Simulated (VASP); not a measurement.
Ga32AgP32 (a cell with a defect): single point with PBEsol

The system is Ga32AgP32 (a cell with a defect).

```
Ga P Ag
1.0
    10.87698    0.00000    0.00000
     0.00000   10.87698    0.00000
     0.00000    0.00000   10.87698
Ga P Ag
32 32 1
Cartesian
  10.8744 10.8763 0.0018
  10.8517 10.8544 5.4205
  10.8528 5.4193 10.8570
  10.8684 5.4511 5.4525
  5.4167 10.8544 10.8559
  5.4486 10.8716 5.4521
  5.4482 5.4505 10.8725
  5.5503 5.5543 5.5546
  2.7030 2.7060 10.8678
  2.6125 2.6169 5.5492
  2.7278 8.1753 10.8594
  2.7072 8.1701 5.4543
  8.1736 2.7302 10.8588
  8.1667 2.7097 5.4539
  8.1558 8.1578 0.0048
  8.1801 8.1825 5.4269
  2.7023 10.8661 2.7062
  2.7286 10.8560 8.1789
  2.6176 5.5441 2.6214
  2.7058 5.4529 8.1708
  8.1750 10.8555 2.7319
  8.1554 0.0027 8.1594
  8.1661 5.4530 2.7100
  8.1815 5.4246 8.1850
  10.8631 2.7054 2.7068
  10.8538 2.7292 8.1790
  10.8553 8.1750 2.7324
  0.0011 8.1579 8.1597
  5.5443 2.6160 2.6179
  5.4502 2.7087 8.1706
  5.4499 8.1694 2.7103
  5.4230 8.1821 8.1849
  1.3527 1.3559 1.3567
  1.2892 1.2907 6.8573
  1.2914 6.8526 1.2958
  1.3564 6.8003 6.8010
  6.8528 1.2910 1.2938
  6.7974 1.3594 6.8012
  6.7972 6.8003 1.3601
  6.8708 6.8722 6.8751
  4.0739 4.0745 1.3238
  4.0818 4.0852 6.8367
  4.0735 9.5139 1.3597
  4.0775 9.5185 6.8005
  9.5112 4.0763 1.3598
  9.5165 4.0786 6.8007
  9.5151 9.5161 1.3562
  9.5162 9.5185 6.8075
  4.0721 1.3214 4.0766
  4.0735 1.3586 9.5158
  4.0824 6.8350 4.0865
  4.0764 6.7985 9.5205
  9.5113 1.3586 4.0776
  9.5137 1.3537 9.5190
  9.5157 6.7986 4.0806
  9.5168 6.8059 9.5209
  1.3192 4.0750 4.0775
  1.3555 4.0760 9.5153
  1.3557 9.5139 4.0774
  1.3521 9.5161 9.5192
  6.8322 4.0851 4.0859
  6.7961 4.0788 9.5204
  6.7962 9.5185 4.0806
  6.8035 9.5185 9.5204
  4.0848 4.0788 4.0901
```

* Program: VASP 6.6.1
* Task: single point
* Functional: PBEsol
* Potentials or basis: VASP PAW PBE potentials, release 64 (Ga_d, P, Ag)
* Cutoff: 400 eV
* k mesh: 1 × 1 × 1, shifted
* Occupations: fermi-dirac, width 0.05 eV
* Spin: no spin polarisation

```
Largest force : 0.061 eV/Å
```

Forces on the atoms (eV/Å):
```
Ga  -0.012 -0.009 -0.012
Ga  -0.017 -0.018 -0.002
Ga  -0.018 -0.003 -0.018
Ga  -0.018 -0.014 -0.012
Ga  -0.003 -0.018 -0.016
Ga  -0.013 -0.018 -0.011
Ga  -0.009 -0.009 -0.016
Ga   0.002  0.000  0.000
Ga  -0.015 -0.015 -0.012
Ga  -0.021 -0.025 -0.014
Ga  -0.009 -0.010 -0.006
Ga  -0.021 -0.013 -0.011
Ga  -0.011 -0.008 -0.007
Ga  -0.011 -0.017 -0.009
Ga  -0.013 -0.009 -0.012
Ga  -0.004 -0.002 -0.010
Ga  -0.013 -0.012 -0.013
Ga  -0.011 -0.006 -0.013
Ga  -0.026 -0.012 -0.026
Ga  -0.015 -0.009 -0.011
Ga  -0.016 -0.001 -0.006
Ga  -0.014 -0.009 -0.013
Ga  -0.007 -0.010 -0.015
Ga  -0.008 -0.011 -0.003
Ga  -0.009 -0.011 -0.013
Ga  -0.004 -0.006 -0.016
Ga  -0.008 -0.009 -0.012
Ga  -0.015 -0.011 -0.011
Ga  -0.011 -0.022 -0.023
Ga  -0.013 -0.013 -0.010
Ga  -0.009 -0.010 -0.015
Ga  -0.011 -0.002 -0.005
P    0.008  0.008  0.008
P    0.023  0.022  0.052
P    0.024  0.050  0.021
P    0.008  0.012  0.012
P    0.053  0.021  0.021
P    0.014  0.003  0.012
P    0.009  0.010  0.006
P   -0.027 -0.029 -0.032
P    0.031  0.034  0.027
P   -0.017 -0.021  0.022
P    0.008  0.008  0.011
P    0.017  0.011  0.013
P    0.005  0.009  0.012
P    0.011  0.017  0.011
P    0.014  0.005 -0.001
P    0.017  0.015 -0.007
P    0.032  0.024  0.036
P    0.012  0.011  0.006
P   -0.014  0.019 -0.015
P    0.015  0.011  0.008
P    0.006  0.009  0.010
P    0.011 -0.003  0.012
P    0.009  0.010  0.018
P    0.020 -0.007  0.016
P    0.024  0.030  0.032
P    0.012  0.009  0.009
P    0.013  0.008  0.013
P    0.000  0.011  0.010
P    0.021 -0.019 -0.018
P    0.014  0.017  0.008
P    0.013  0.008  0.017
P   -0.006  0.016  0.017
Ag   0.004  0.013  0.002
```

Levels at points of the mesh, in eV from the Fermi level:
```tsv
k point	band 289	band 290	band 291	band 292	band 293	band 294	band 295	band 296	band 297	band 298
(0.25, 0.25, 0.25)	-1.38	-1.24	-1.24	-0.90	-0.90	0.88	1.03	1.09	1.09	1.40
```

It took 63 min on 1 thread of Intel Xeon 8259CL, with other jobs on the host, peak memory 1.2 GiB.

Caveat: the cell carries a net charge on a neutralising background, which shifts energy and pressure; the cell is charged against a uniform background, so pressure and absolute levels hang on convention; the PAW data sets were made with another functional, which shifts forces and pressure a little.
